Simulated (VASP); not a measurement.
# Si8Ni6Pt (a cell with a defect) in VASP: single point with r2SCAN

Aim: the single point of Si8Ni6Pt (a cell with a defect) with r2SCAN.

All numbers are computed with VASP 6.6.1; they aren't measurements. Logs are shortened: lines on timing, memory, paths and dates and some standing lists are left out, and cuts for length are marked.

## Step 1: The cell of the first run

The cell holds a defect, 15 atoms: a = 6.549 Å, b = 7.599 Å, c = 6.160 Å, α = 55.66°, β = 73.38°, γ = 50.96°.

## Step 2: Single point, r2SCAN

File POSCAR:

```
Si8Ni6Pt
1.0
    0.0000000000      3.3970617500      5.5985038700
    5.1384089300      0.0000000000      5.5985038700
    5.1384089300      3.3970617500      0.0000000000
Si Pt Ni
8 1 6
Direct
    0.2455870400      0.3314523300      0.4720244500
    0.7743227000      0.8027162800      1.0007605000
    0.2132190700      0.1849580100      0.0331283100
    0.7389462800      0.6660015300      0.5074013800
    0.1599722000      0.7394971800      0.6033905800
    0.6429564200      0.2565129400      0.0863752700
    0.3015071000      0.7355216200      0.9448401400
    0.8366277300      0.2658991100      0.4097197700
    0.5144804800      0.2796392700     -0.2681324600
    0.7114965800      0.9701506500      0.5348508600
    0.2901212900      0.0068197200      0.4872641400
    0.7590831400      0.5378576500      0.9562261900
    0.0094035500      0.7868138600      0.2369434300
    0.4558607600      0.7241142700      0.2748909000
    0.9714567200      0.2085183800      0.7904867400
```

File INCAR.step1:

```
SYSTEM = Si8Ni6Pt
  PREC = Accurate
  ENCUT = 580
  ISMEAR = 1
  SIGMA = 0.1
  LREAL = .False.
  LASPH = .True.
  NELM = 120
  NBANDS = 64
  GGA = PE
  ALGO = Normal
  EDIFF = 1E-5
  LWAVE = .True.
  LCHARG = .False.
  GGA_COMPAT = .False.
```

File INCAR.step2:

```
SYSTEM = Si8Ni6Pt
  PREC = Accurate
  ENCUT = 580
  EDIFF = 1E-6
  ISMEAR = 1
  SIGMA = 0.1
  LREAL = .False.
  LASPH = .True.
  NELM = 120
  ALGO = Normal
  ISIF = 2
  LWAVE = .False.
  LCHARG = .True.
  METAGGA = R2SCAN
  LMIXTAU = .True.
  LELF = .True.
  LVHAR = .True.
  NBANDS = 64
  ISTART = 1
  GGA_COMPAT = .False.
```

File KPOINTS:

```
regular mesh
0
Gamma
  4 4 4
  0 0 0
```

Potentials or basis: VASP PAW PBE potentials, release 64 (Si, Pt, Ni).

On the command line:

```
> cat potpaw_PBE.64/Si/POTCAR potpaw_PBE.64/Pt/POTCAR potpaw_PBE.64/Ni/POTCAR > POTCAR
> cp INCAR.step1 INCAR
> mpirun -np 1 vasp_std > vasp.out
> cp INCAR.step2 INCAR
> mpirun -np 1 vasp_std > vasp.out
```

OUTCAR:

```text
SYSTEM = Si8Ni6Pt
   PREC = Accurate
   ENCUT = 580
   EDIFF = 1E-6
   ISMEAR = 1
   LREAL = .False.
   LASPH = .True.
   NELM = 120
   ISIF = 2
   METAGGA = R2SCAN
   ISTART = 1

 ion  position               nearest neighbor table
   1  0.246  0.331  0.472-  11 2.24  13 2.31   9 2.42  10 2.43  15 2.44   4 2.67   3 2.96   6 2.98
                             7 3.10
   2  0.774  0.803  0.001-  12 2.24  13 2.31   9 2.42  10 2.43  14 2.44   4 2.67   3 2.96   5 2.98
                             7 3.10
   3  0.213  0.185  0.033-  15 2.34  14 2.34  11 2.36  12 2.36   9 2.46   8 2.88   2 2.96   1 2.96
[... 11 lines left out ...]
   9  0.514  0.280  0.732-   2 2.42   1 2.42   6 2.44   5 2.44   8 2.44   3 2.46  10 2.68  15 2.78
                            14 2.78
  10  0.711  0.970  0.535-   5 2.29   6 2.29   4 2.30   1 2.43   2 2.43   8 2.51  13 2.55   9 2.68
                            11 2.68  12 2.68
  11  0.290  0.007  0.487-   1 2.24   8 2.30   5 2.36   7 2.36   3 2.36   4 2.37  14 2.63  15 2.68
                            10 2.68
  12  0.759  0.538  0.956-   2 2.24   8 2.30   6 2.36   7 2.36   3 2.36   4 2.37  15 2.63  14 2.68
                            10 2.68
  13  0.009  0.787  0.237-   7 2.22   2 2.31   1 2.31   4 2.32   5 2.47   6 2.47  10 2.55  15 2.71
                            14 2.71
  14  0.456  0.724  0.275-   4 2.34   3 2.34   5 2.37   2 2.44   8 2.45   7 2.46  11 2.63  12 2.68
                            13 2.71   9 2.78
  15  0.971  0.209  0.790-   4 2.34   3 2.34   6 2.37   1 2.44   8 2.45   7 2.46  12 2.63  11 2.68
                            13 2.71   9 2.78

  LATTYP: Found a face centered orthorhombic cell.
 ALAT       =     6.7941235000
 B/A-ratio  =     1.5126039231
 C/A-ratio  =     1.6480430095

  Lattice vectors:

 A1 = (   5.1384089300,   0.0000000000,  -5.5985038700)
 A2 = (   0.0000000000,   3.3970617500,  -5.5985038700)
 A3 = (   5.1384089300,   3.3970617500,   0.0000000000)

Analysis of symmetry for initial positions (statically):
=====================================================================
 Subroutine PRICEL returns:
 Original cell was already a primitive cell.

 Routine SETGRP: Setting up the symmetry group for a
 face centered orthorhombic supercell.

 Subroutine GETGRP returns: Found  2 space group operations
 (whereof  1 operations were pure point group operations)
 out of a pool of  8 trial point group operations.

The static configuration has the point symmetry C_1 .
 The point group associated with its full space group is C_1h.

Analysis of symmetry for dynamics (positions and initial velocities):
=====================================================================
 Subroutine PRICEL returns:
 Original cell was already a primitive cell.

 Routine SETGRP: Setting up the symmetry group for a
 face centered orthorhombic supercell.

 Subroutine GETGRP returns: Found  2 space group operations
 (whereof  1 operations were pure point group operations)
 out of a pool of  8 trial point group operations.

The dynamic configuration has the point symmetry C_1 .
 The point group associated with its full space group is C_1h.

 Subroutine INISYM returns: Found  2 space group operations
 (whereof  1 operations are pure point group operations),
 and found     1 'primitive' translations

----------------------------------------------------------------------------------------

                                     Primitive cell

  volume of cell :     195.4493

  direct lattice vectors                    reciprocal lattice vectors
     0.000000000  3.397061750  5.598503870    -0.097306385  0.147186020  0.089309575
     5.138408930  0.000000000  5.598503870     0.097306385 -0.147186020  0.089309575
     5.138408930  3.397061750  0.000000000     0.097306385  0.147186020 -0.089309575

  length of vectors
     6.548532211  7.599111258  6.159811269     0.197758584  0.197758584  0.197758584

  position of ions in fractional coordinates (direct lattice)
     0.245587040  0.331452330  0.472024450
     0.774322700  0.802716280  0.000760500
     0.213219070  0.184958010  0.033128310
     0.738946280  0.666001530  0.507401380
     0.159972200  0.739497180  0.603390580
     0.642956420  0.256512940  0.086375270
     0.301507100  0.735521620  0.944840140
     0.836627730  0.265899110  0.409719770
     0.514480480  0.279639270  0.731867540
     0.711496580  0.970150650  0.534850860
     0.290121290  0.006819720  0.487264140
[... 40 lines left out ...]

  Shift w.r.t. Gamma in fractional coordinates (k-lattice)
     0.000000000  0.000000000  0.000000000

 Subroutine IBZKPT returns following result:
 ===========================================

 Found     24 irreducible k-points:

 Following reciprocal coordinates:
            Coordinates               Weight
  0.000000  0.000000  0.000000      1.000000
  0.250000  0.000000  0.000000      4.000000
 -0.250000 -0.250000 -0.250000      4.000000
  0.500000  0.000000  0.000000      2.000000
  0.500000  0.500000  0.500000      2.000000
  0.250000  0.250000  0.000000      2.000000
[... 16 lines left out ...]
 -0.250000  0.250000  0.500000      2.000000
  0.000000  0.500000  0.500000      1.000000
   k-points           NKPTS =     24   k-points in BZ     NKDIM =     24   number of bands    NBANDS=     64
   number of dos      NEDOS =    301   number of ions     NIONS =     15
   total plane-waves  NPLWV = 155520
   dimension x,y,z NGX =    54 NGY =   60 NGZ =   48
   dimension x,y,z NGXF=   108 NGYF=  120 NGZF=   96
   ions per type =               8   1   6
   NGX,Y,Z   is equivalent  to a cutoff of  13.71, 13.13, 12.95 a.u.
   NGXF,Y,Z  is equivalent  to a cutoff of  27.42, 26.25, 25.91 a.u.
 SYSTEM =  Si8Ni6Pt
   PREC   = accura    normal or accurate (medium, high low for compatibility)
   ISTART =      1    job   : 0-new  1-cont  2-samecut
   ICHARG =      0    charge: 1-file 2-atom 10-const
   ISPIN  =      1    spin polarized calculation?
   LNONCOLLINEAR =      F non collinear calculations
   LSORBIT =      F    spin-orbit coupling
   LASPH  =      T    aspherical Exc in radial PAW
   ENCUT  =  580.0 eV  42.63 Ry    6.53 a.u.  12.86 14.92 12.10*2*pi/ulx,y,z
   NELM   =    120;   NELMIN=  2; NELMDL=  0     # of ELM steps
   EDIFF  = 0.1E-05   stopping-criterion for ELM
   LREAL  =      F    real-space projection
   EDIFFG = 0.1E-04   stopping-criterion for IOM
   NSW    =      0    number of steps for IOM
   IBRION =     -1    ionic relax: 0-MD 1-quasi-New 2-CG
   NFREE  =      0    steps in history (QN), initial steepest desc. (CG)
   ISIF   =      2    stress and relaxation
   ISYM   =      2    0-nonsym 1-usesym 2-fastsym
   POTIM  = 0.5000    time-step for ionic-motion
   TEBEG  =    0.0;   TEEND  =   0.0 temperature during run
   PSTRESS=    0.0 pullay stress
   NELECT =     102.0000    total number of electrons
   NUPDOWN=      -1.0000    fix difference up-down
   EMIN   =  10.00;   EMAX   =-10.00  energy-range for DOS
   EFERMI =   0.00;   METHOD = LEGACY
   ISMEAR =     1;   SIGMA  =   0.10  broadening in eV -4-tet -1-fermi 0-gaus
   EFERMI_NEDOS =   21; number of points for ismear=-14 and -15
   IALGO  =     38    algorithm
   IMIX   =      4    mixing-type and parameters
     AMIX     =   0.40;   BMIX     =  1.00
     AMIX_MAG =   1.60;   BMIX_MAG =  1.00
  volume/ion in A,a.u.               =      13.03        87.93
  Fermi-wavevector in a.u.,A,eV,Ry     =   1.318045  2.490744 23.636616  1.737242
  Thomas-Fermi vector in A             =   2.448043
   LORBIT       =      0    0 simple, 1 ext, 2 COOP (PROOUT), +10 PAW based schemes
   METAGGA = R2SCAN    functional components
   LHFCALC =     F    Hartree Fock is set to
   AEXX    =    0.0000 exact exchange contribution
   IVDW    =     0    specifies the selected vdW correction
   LEPSILON=     F    determine dielectric tensor
   LRPA    =     F    only Hartree local field effects (RPA)
 non-spin polarized calculation
 Methfessel and Paxton  Order N= 1 SIGMA  =   0.10
  energy-cutoff  :      580.00
  volume of cell :      195.45
 maximum number of plane-waves:      6222
 NGX is ok and might be reduce to    54
   NGX = 25   NGY = 29   NGZ = 25

 number of electron     102.0000001 magnetization

 Free energy of the ion-electron system (eV)
  ---------------------------------------------------
  ext. energy  EPLUGINS =         0.00000000
  ---------------------------------------------------
  free energy    TOTEN  =      -199.45986447 eV

  energy without entropy =     -199.46370562  energy(sigma->0) =     -199.46114485

 E-fermi :   9.7880     XC(G=0): -12.7975

 val. band max:        9.7506879565   @ k =   0.5000   0.5000   0.5000
 cond. band min:       9.8673458642   @ k =   0.5000  -0.2500   0.2500
 fundamental gap:      0.1166579077
 Fermi energy:         9.7879743025

 k-point     1 :       0.0000    0.0000    0.0000
  band No.  band energies     occupation
      1      -3.5724      2.00000
      2       0.0064      2.00000
      3       0.5576      2.00000
      4       0.5886      2.00000
      5       1.2317      2.00000
      6       1.2383      2.00000
[... 1573 lines left out ...]
     62      14.5872      0.00000
     63      14.6170      0.00000
 [bands above 63 left out]

------------------------ aborting loop because EDIFF is reached ----------------------------------------

  FORCE on cell =-STRESS in cart. coord.  units (eV):
  Direction    XX          YY          ZZ          XY          YZ          ZX
  --------------------------------------------------------------------------------------
  -------------------------------------------------------------------------------------
  Total       -4.1358309     -4.5886728     -2.4216282      0.0000000      0.0000000      1.7820851
  in kB      -33.9030892    -37.6152186    -19.8510723      0.0000000      0.0000000     14.6084770
  external PRESSURE =     -30.4564600 kB  Pullay stress =       0.0000000 kB

 VOLUME and BASIS-vectors are now :
 -----------------------------------------------------------------------------
  energy-cutoff  :      580.00
  volume of cell :      195.45
      direct lattice vectors                 reciprocal lattice vectors
     0.000000000  3.397061750  5.598503870    -0.097306385  0.147186020  0.089309575
     5.138408930  0.000000000  5.598503870     0.097306385 -0.147186020  0.089309575
     5.138408930  3.397061750  0.000000000     0.097306385  0.147186020 -0.089309575

 POSITION                                       TOTAL-FORCE (eV/Angst)
 -----------------------------------------------------------------------------------
      4.12859      2.43777      3.23056         0.056430      0.118540     -0.059722
      4.12859      2.63301      8.82906         0.056430     -0.118540     -0.059722
      1.12062      0.83686      2.22920        -0.077045     -0.000000     -0.086811
      6.02942      4.23392      7.86561         0.020385     -0.000000      0.091422
      6.90031      2.59319      5.03568        -0.053674     -0.049848      0.152253
      1.76190      2.47758      5.03568        -0.053674      0.049848      0.152253
      8.63439      4.23392      5.80581         0.045521     -0.000000      0.027002
      3.47161      4.23392      6.17250         0.002183     -0.000000     -0.024020
      5.19754      4.23392      4.44588        -0.059443     -0.000000     -0.114556
      7.73331      4.23392      9.41471        -0.091014     -0.000000      0.079698
      2.53880      2.64083      1.66243         0.035451     -0.053627     -0.108321
      7.67721      5.82701      7.26093         0.035451      0.053627     -0.108321
      5.26048      0.83686      4.45763        -0.077721     -0.000000     -0.111558
      5.13330      2.48241      6.60609         0.080360      0.033254      0.085203
      5.13330      5.98543      6.60610         0.080360     -0.033254      0.085203
 -----------------------------------------------------------------------------------
    total drift:                               -0.000084      0.000602      0.000100

  FREE ENERGIE OF THE ION-ELECTRON SYSTEM (eV)
  ---------------------------------------------------
  free  energy   TOTEN  =      -199.4598644706 eV

  energy  without entropy=     -199.4637056184  energy(sigma->0) =     -199.46114485
```

Run time: 75 min. Hardware: 1 thread of Intel Xeon 8259CL, shared host; peak memory 0.62 GiB.

What came out:

- Free energy: -199.4599 eV
- Pressure: -3.0 GPa
- Largest force: 0.169 eV/Å
- Band gap on the k mesh: zero (bands 51 and 52 overlap by 0.59 eV)

Forces in eV/Å, atoms in the order of the input:
```
Si   0.056  0.119 -0.060
Si   0.056 -0.119 -0.060
Si  -0.077  0.000 -0.087
Si   0.020  0.000  0.091
Si  -0.054 -0.050  0.152
Si  -0.054  0.050  0.152
Si   0.046  0.000  0.027
Si   0.002  0.000 -0.024
Pt  -0.059  0.000 -0.115
Ni  -0.091  0.000  0.080
Ni   0.035 -0.054 -0.108
Ni   0.035  0.054 -0.108
Ni  -0.078  0.000 -0.112
Ni   0.080  0.033  0.085
Ni   0.080 -0.033  0.085
```

Stress tensor (GPa, compression positive):
```
-3.39  0.00  1.46
 0.00 -3.76  0.00
 1.46  0.00 -1.99
```

Caveat: the PAW data sets were made with another functional, which shifts forces and pressure a little; spin-orbit coupling is left out, which moves the levels of the heavy elements. Spin polarisation is off, so any magnetic state and its effect on volume and gap are missing.
